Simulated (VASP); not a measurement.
# Hf (P6_3/mmc) in VASP: single point with r2SCAN+rVV10

Aim: the single point of Hf with r2SCAN+rVV10.

All numbers are computed with VASP 6.6.1; they aren't measurements. Logs are shortened: lines on timing, memory, paths and dates and some standing lists are left out, and cuts for length are marked.

### 1 The cell of the first run

It takes space group P6_3/mmc (No. 194, hexagonal). Conventional cell: a = 3.186 Å, b = 3.186 Å, c = 5.025 Å, α = 90.00°, β = 90.00°, γ = 120.00°. Hf (site symmetry -6m2) has 12 Hf at 3.11 to 3.19 Å within 4.1 Å.

### 2 Single point, r2SCAN+rVV10

Contents of POSCAR:

```
Hf
1.0
    3.1855622511      0.0000000000      0.0000000000
   -1.5927811256      2.7587778348      0.0000000000
    0.0000000000      0.0000000000      5.0252352330
Hf
2
Direct
    0.3333333333      0.6666666667      0.2500000000
    0.6666666667      0.3333333333      0.7500000000
```

Contents of INCAR.step1:

```
SYSTEM = Hf
PREC = Accurate ; ENCUT = 550
ISMEAR = 0 ; SIGMA = 0.1
LREAL = .False. ; LASPH = .True.
NELM = 120 ; NBANDS = 17
GGA = PE ; ALGO = Normal
EDIFF = 1E-5 ; LWAVE = .True.
LCHARG = .False. ; GGA_COMPAT = .False.
```

Contents of INCAR.step2:

```
SYSTEM = Hf
PREC = Accurate ; ENCUT = 550
EDIFF = 1E-6 ; ISMEAR = 0
SIGMA = 0.1 ; LREAL = .False.
LASPH = .True. ; NELM = 120
ALGO = Normal ; ISIF = 2
LWAVE = .False. ; LCHARG = .False.
METAGGA = R2SCAN ; LMIXTAU = .True.
LUSE_VDW = .True. ; IVDW_NL = 2
BPARAM = 11.95 ; CPARAM = 0.0093
NBANDS = 17 ; ISTART = 1
GGA_COMPAT = .False.
```

Contents of KPOINTS:

```
regular mesh
0
Gamma
  15 15 8
  0 0 0
```

Potentials or basis: VASP PAW PBE potentials, release 64 (Hf_pv).

Run with:

```console
$ cat potpaw_PBE.64/Hf_pv/POTCAR > POTCAR
$ cp INCAR.step1 INCAR
$ mpirun -np 1 vasp_std > vasp.out
$ cp INCAR.step2 INCAR
$ mpirun -np 1 vasp_std > vasp.out
```

OUTCAR:

```text
SYSTEM = Hf
   PREC = Accurate
   ENCUT = 550
   EDIFF = 1E-6
   ISMEAR = 0
   LREAL = .False.
   LASPH = .True.
   NELM = 120
   ISIF = 2
   METAGGA = R2SCAN
   IVDW_NL = 2
   BPARAM = 11.95
   ISTART = 1

 ion  position               nearest neighbor table
   1  0.333  0.667  0.250-   2 3.11   2 3.11   2 3.11   2 3.11   2 3.11   2 3.11
   2  0.667  0.333  0.750-   1 3.11   1 3.11   1 3.11   1 3.11   1 3.11   1 3.11

  LATTYP: Found a hexagonal cell.
 ALAT       =     3.1855622511
 C/A-ratio  =     1.5775033846

  Lattice vectors:

 A1 = (   3.1855622511,   0.0000000000,   0.0000000000)
 A2 = (  -1.5927811256,   2.7587778348,   0.0000000000)
 A3 = (   0.0000000000,   0.0000000000,   5.0252352330)

Analysis of symmetry for initial positions (statically):
=====================================================================
 Subroutine PRICEL returns:
 Original cell was already a primitive cell.

 Routine SETGRP: Setting up the symmetry group for a
 hexagonal supercell.

 Subroutine GETGRP returns: Found 24 space group operations
 (whereof 12 operations were pure point group operations)
 out of a pool of 24 trial point group operations.

The static configuration has the point symmetry D_3d.
 The point group associated with its full space group is D_6h.

Analysis of symmetry for dynamics (positions and initial velocities):
=====================================================================
 Subroutine PRICEL returns:
 Original cell was already a primitive cell.

 Routine SETGRP: Setting up the symmetry group for a
 hexagonal supercell.

 Subroutine GETGRP returns: Found 24 space group operations
 (whereof 12 operations were pure point group operations)
 out of a pool of 24 trial point group operations.

The dynamic configuration has the point symmetry D_3d.
 The point group associated with its full space group is D_6h.

 Subroutine INISYM returns: Found 24 space group operations
 (whereof 12 operations are pure point group operations),
 and found     1 'primitive' translations

----------------------------------------------------------------------------------------

                                     Primitive cell

  volume of cell :      44.1631

  direct lattice vectors                    reciprocal lattice vectors
     3.185562251  0.000000000  0.000000000     0.313916327  0.181239676  0.000000000
    -1.592781126  2.758777835  0.000000000     0.000000000  0.362479351  0.000000000
     0.000000000  0.000000000  5.025235233     0.000000000  0.000000000  0.198995660

  length of vectors
     3.185562251  3.185562251  5.025235233     0.362479351  0.362479351  0.198995660

  position of ions in fractional coordinates (direct lattice)
     0.333333333  0.666666667  0.250000000
     0.666666667  0.333333333  0.750000000

  ion indices of the primitive-cell ions
   primitive index   ion index
                 1           1
                 2           2

----------------------------------------------------------------------------------------

 KPOINTS: regular mesh

Automatic generation of k-mesh.
 Grid dimensions read from file:
 generate k-points for:   15   15    8

 Generating k-lattice:

  Cartesian coordinates                     Fractional coordinates (reciprocal lattice)
     0.020927755  0.012082645  0.000000000     0.066666667  0.000000000  0.000000000
     0.000000000  0.024165290  0.000000000     0.000000000  0.066666667  0.000000000
     0.000000000  0.000000000  0.024874457     0.000000000  0.000000000  0.125000000

  Length of vectors
     0.024165290  0.024165290  0.024874457

  Shift w.r.t. Gamma in fractional coordinates (k-lattice)
     0.000000000  0.000000000  0.000000000

 Subroutine IBZKPT returns following result:
 ===========================================

 Found    135 irreducible k-points:

 Following reciprocal coordinates:
            Coordinates               Weight
  0.000000  0.000000  0.000000      1.000000
  0.066667 -0.000000  0.000000      6.000000
  0.133333 -0.000000  0.000000      6.000000
  0.200000 -0.000000  0.000000      6.000000
  0.266667 -0.000000  0.000000      6.000000
  0.333333 -0.000000  0.000000      6.000000
[... 16 lines left out ...]
  0.333333  0.200000  0.000000     12.000000
  0.400000  0.200000  0.000000      6.000000
 [... further k-points ...]
   k-points           NKPTS =    135   k-points in BZ     NKDIM =    135   number of bands    NBANDS=     17
   number of dos      NEDOS =    301   number of ions     NIONS =      2
   total plane-waves  NPLWV =  23040
   dimension x,y,z NGX =    24 NGY =   24 NGZ =   40
   dimension x,y,z NGXF=    48 NGYF=   48 NGZF=   80
   ions per type =               2
   NGX,Y,Z   is equivalent  to a cutoff of  12.52, 12.52, 13.23 a.u.
   NGXF,Y,Z  is equivalent  to a cutoff of  25.05, 25.05, 26.47 a.u.
 SYSTEM =  Hf
   PREC   = accura    normal or accurate (medium, high low for compatibility)
   ISTART =      1    job   : 0-new  1-cont  2-samecut
   ICHARG =      0    charge: 1-file 2-atom 10-const
   ISPIN  =      1    spin polarized calculation?
   LNONCOLLINEAR =      F non collinear calculations
   LSORBIT =      F    spin-orbit coupling
   LASPH  =      T    aspherical Exc in radial PAW
   ENCUT  =  550.0 eV  40.42 Ry    6.36 a.u.   6.09  6.09  9.61*2*pi/ulx,y,z
   NELM   =    120;   NELMIN=  2; NELMDL=  0     # of ELM steps
   EDIFF  = 0.1E-05   stopping-criterion for ELM
   LREAL  =      F    real-space projection
   EDIFFG = 0.1E-04   stopping-criterion for IOM
   NSW    =      0    number of steps for IOM
   IBRION =     -1    ionic relax: 0-MD 1-quasi-New 2-CG
   NFREE  =      0    steps in history (QN), initial steepest desc. (CG)
   ISIF   =      2    stress and relaxation
   ISYM   =      2    0-nonsym 1-usesym 2-fastsym
   POTIM  = 0.5000    time-step for ionic-motion
   TEBEG  =    0.0;   TEEND  =   0.0 temperature during run
   PSTRESS=    0.0 pullay stress
   NELECT =      20.0000    total number of electrons
   NUPDOWN=      -1.0000    fix difference up-down
   EMIN   =  10.00;   EMAX   =-10.00  energy-range for DOS
   EFERMI =   0.00;   METHOD = LEGACY
   ISMEAR =     0;   SIGMA  =   0.10  broadening in eV -4-tet -1-fermi 0-gaus
   EFERMI_NEDOS =   21; number of points for ismear=-14 and -15
   IALGO  =     38    algorithm
   IMIX   =      4    mixing-type and parameters
     AMIX     =   0.40;   BMIX     =  1.00
     AMIX_MAG =   1.60;   BMIX_MAG =  1.00
  volume/ion in A,a.u.               =      22.08       149.01
  Fermi-wavevector in a.u.,A,eV,Ry     =   1.257183  2.375731 21.504124  1.580509
  Thomas-Fermi vector in A             =   2.390854
   LORBIT       =      0    0 simple, 1 ext, 2 COOP (PROOUT), +10 PAW based schemes
   METAGGA = R2SCAN    functional components
   LHFCALC =     F    Hartree Fock is set to
   AEXX    =    0.0000 exact exchange contribution
   IVDW_NL    =     2    kernel type
   BPARAM     =11.9500
   IVDW    =     0    specifies the selected vdW correction
   LEPSILON=     F    determine dielectric tensor
   LRPA    =     F    only Hartree local field effects (RPA)
 non-spin polarized calculation
 Gauss-broadening in eV      SIGMA  =   0.10
  energy-cutoff  :      550.00
  volume of cell :       44.16
 maximum number of plane-waves:      1317
   NGX = 13   NGY = 13   NGZ = 19

 number of electron      20.0000001 magnetization

 Free energy of the ion-electron system (eV)
  ---------------------------------------------------
  ext. energy  EPLUGINS =         0.00000000
  ---------------------------------------------------
  free energy    TOTEN  =       -89.95518449 eV

  energy without entropy =      -89.94913471  energy(sigma->0) =      -89.95215960

 E-fermi :   4.9249     XC(G=0): -12.2380

 val. band max:        4.9032731282   @ k =   0.0667   0.0667   0.0000
 cond. band min:       4.9460602735   @ k =   0.3333   0.3333   0.2500
 fundamental gap:      0.0427871453
 Fermi energy:         4.9249225869

 k-point     1 :       0.0000    0.0000    0.0000
  band No.  band energies     occupation
      1     -27.3085      2.00000
      2     -26.5018      2.00000
      3     -26.5018      2.00000
      4     -26.3672      2.00000
      5     -26.3653      2.00000
      6     -26.3653      2.00000
[... 9 lines left out ...]
     16       7.8499      0.00000
     17      10.6447      0.00000

 k-point     2 :       0.0667   -0.0000    0.0000
  band No.  band energies     occupation
      1     -27.2960      2.00000
      2     -26.5284      2.00000
      3     -26.5108      2.00000
      4     -26.3934      2.00000
      5     -26.3729      2.00000
      6     -26.3687      2.00000
[... 9 lines left out ...]
     16       7.7083      0.00000
     17      10.7601      0.00000

 k-point     3 :       0.1333   -0.0000    0.0000
  band No.  band energies     occupation
      1     -27.2593      2.00000
      2     -26.6035      2.00000
      3     -26.5355      2.00000
      4     -26.4714      2.00000
      5     -26.3901      2.00000
      6     -26.3788      2.00000
[... 9 lines left out ...]
     16       7.6376      0.00000
     17      11.0258      0.00000

 k-point     4 :       0.2000   -0.0000    0.0000
  band No.  band energies     occupation
      1     -27.2018      2.00000
      2     -26.7145      2.00000
      3     -26.5825      2.00000
      4     -26.5707      2.00000
      5     -26.4189      2.00000
      6     -26.3947      2.00000
[... 9 lines left out ...]
     16       8.2329      0.00000
     17      11.3134      0.00000
[... 343 lines left out ...]
      1     -26.9786      2.00000
      2     -26.9498      2.00000
      3     -26.9038      2.00000
      4     -26.7096      2.00000
      5     -26.5745      2.00000
      6     -26.5577      2.00000
[... 9 lines left out ...]
     16      11.3358      0.00000
     17      11.6045      0.00000

 k-point    23 :       0.3333    0.2000    0.0000
  band No.  band energies     occupation
      1     -27.0338      2.00000
      2     -26.9044      2.00000
      3     -26.8797      2.00000
      4     -26.7699      2.00000
      5     -26.6285      2.00000
      6     -26.5861      2.00000
[... 9 lines left out ...]
     16      11.3201      0.00000
     17      12.2240      0.00000

 k-point    24 :       0.4000    0.2000    0.0000
  band No.  band energies     occupation
      1     -27.0530      2.00000
      2     -26.8972      2.00000
      3     -26.8457      2.00000
      4     -26.7992      2.00000
      5     -26.6569      2.00000
      6     -26.5958      2.00000
[... 9 lines left out ...]
     16      11.3137      0.00000
     17      11.7928      0.00000

 [... further k-points ...]

------------------------ aborting loop because EDIFF is reached ----------------------------------------

  FORCE on cell =-STRESS in cart. coord.  units (eV):
  Direction    XX          YY          ZZ          XY          YZ          ZX
  --------------------------------------------------------------------------------------
  -------------------------------------------------------------------------------------
  Total       -0.0038993     -0.0038993     -0.0337297      0.0000000      0.0000000      0.0000000
  in kB       -0.1414629     -0.1414629     -1.2236701      0.0000000      0.0000000      0.0000000
  external PRESSURE =      -0.5021986 kB  Pullay stress =       0.0000000 kB

 VOLUME and BASIS-vectors are now :
 -----------------------------------------------------------------------------
  energy-cutoff  :      550.00
  volume of cell :       44.16
      direct lattice vectors                 reciprocal lattice vectors
     3.185562251  0.000000000  0.000000000     0.313916327  0.181239676  0.000000000
    -1.592781126  2.758777835  0.000000000     0.000000000  0.362479351  0.000000000
     0.000000000  0.000000000  5.025235233     0.000000000  0.000000000  0.198995660

 POSITION                                       TOTAL-FORCE (eV/Angst)
 -----------------------------------------------------------------------------------
     -0.00000      1.83919      1.25631        -0.000000     -0.000000      0.000000
      1.59278      0.91959      3.76893         0.000000      0.000000      0.000000
 -----------------------------------------------------------------------------------
    total drift:                                0.000000     -0.000000      0.000000

  FREE ENERGIE OF THE ION-ELECTRON SYSTEM (eV)
  ---------------------------------------------------
  free  energy   TOTEN  =       -89.9551844879 eV

  energy  without entropy=      -89.9491347140  energy(sigma->0) =      -89.95215960
```

Run time: 4 min. Hardware: 1 thread of Intel Xeon 8481C, shared host; peak memory 0.34 GiB.

What came out:

- Free energy: -89.9552 eV
- Pressure: -0.1 GPa
- Band gap on the k mesh: zero (bands 10 and 11 overlap by 1.77 eV)

Levels at points of the mesh, in eV from the Fermi level:
```
           k point  band 8  band 9  band 10  band 11  band 12  band 13
(0.00, 0.00, 0.00)   -3.90    0.45     1.32     1.32     1.66     2.22
(0.00, 0.00, 0.50)   -5.73    0.15     0.15     1.21     1.21     1.21
```

Caveat: the PAW data sets were made with another functional, which shifts forces and pressure a little; spin-orbit coupling is left out, which moves the levels of the heavy elements.

The gap in the log of VASP goes by the Fermi energy; the results here count the filled bands.